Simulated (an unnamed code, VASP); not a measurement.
# One calculation of AgI, two programs

The input INCAR:

```
  ALGO = Normal
  EDIFF = 1E-6
  ENCUT = 500
  GGA_COMPAT = False
  ISIF = 2
  ISMEAR = -1
  LASPH = True
  LCHARG = True
  LELF = True
  LREAL = False
  LVHAR = True
  LWAVE = False
  NBANDS = 26
  NELM = 120
  PREC = Accurate
  SIGMA = 0.05
```

File KPOINTS:

```
k-points
0
Gamma
  7 7 4
```

POSCAR

```
AgI
1.0
    4.4963002390      0.0000000000      0.0000000000
   -2.2481501195      3.8939102300      0.0000000000
    0.0000000000      0.0000000000      7.3664875375
I Ag
2 2
Direct
    0.3333333333      0.6666666667      0.5000000000
    0.6666666667      0.3333333333      0.0000000000
    0.3333333333      0.6666666667      0.1300000000
    0.6666666667      0.3333333333      0.6300000000
```

input.yaml

```yaml
crystal:
  lattice:
    - [4.496300239, 0.0, 0.0]
    - [-2.2481501195, 3.89391023, 0.0]
    - [0.0, 0.0, 7.3664875375]
  atoms:
    - { symbol: I, position: [0.3333333333, 0.6666666667, 0.5] }
    - { symbol: I, position: [0.6666666667, 0.3333333333, 0.0] }
    - { symbol: Ag, position: [0.3333333333, 0.6666666667, 0.13] }
    - { symbol: Ag, position: [0.6666666667, 0.3333333333, 0.63] }
kpoints:
  mp_grid: { grid: [7, 7, 4] }
scf:
  occupations: { method: fermi_dirac, width: 0.05 }
hamiltonian:
  xc: lda
  pseudopotentials: { kind: all_electron, lapw: { basis_error: 0.002 } }
output:
  forces: true
  stress: true
  eigenvalues: true
```

Change from the starting cell: volume scaled by 0.94.

Alike in both runs: task single point; functional LDA; k mesh 7 × 7 × 4; occupations fermi-dirac, width 0.05 eV; no spin polarisation.

|  | VASP | unnamed code |
| --- | --- | --- |
| version | VASP 6.6.1 | unnamed code |
| potentials or method | VASP PAW LDA potentials, release 64 (I, Ag), cutoff 500 eV | all-electron LAPW, scalar-relativistic |

VASP gave:

| Property | Result |
| --- | --- |
| gap on the k mesh at the Fermi level (eV) | 1.13 |
| least direct gap on the mesh (eV) | 1.13 |
| pressure (GPa) | -0.3 |
| traceless stress, the component that is largest in VASP (GPa) | 0.46 |
| rms of the force components (eV/Å) | 0.057 |

Estimate the unnamed code's values.

gap on the k mesh at the Fermi level (eV): 1.10; least direct gap on the mesh (eV): 1.10; pressure (GPa): -0.3; traceless stress, the component that is largest in VASP (GPa): 0.46; rms of the force components (eV/Å): 0.057.

LDA's correlation is that of Perdew and Zunger in VASP and of Perdew and Wang (1992) in the unnamed code. Atom by atom the forces differ by 0.000 eV/Å (rms over components). The unnamed code ran all-electron here, and VASP with PAW potentials.

Neither program's run includes spin-orbit coupling.

Run times:

- unnamed code: 33 s of wall time on 2 threads of an Arm Neoverse V2, started by `dft run input.yaml --threads 2 --pin off --max-ram 6144MiB --backend cpu --events-out ev --progress --plain --runs-dir out`.

Each run was timed once on a host shared with other jobs, which can slow it. A time includes anything else that the run computed. The unnamed code was a development build. These times show the scale of the cost.
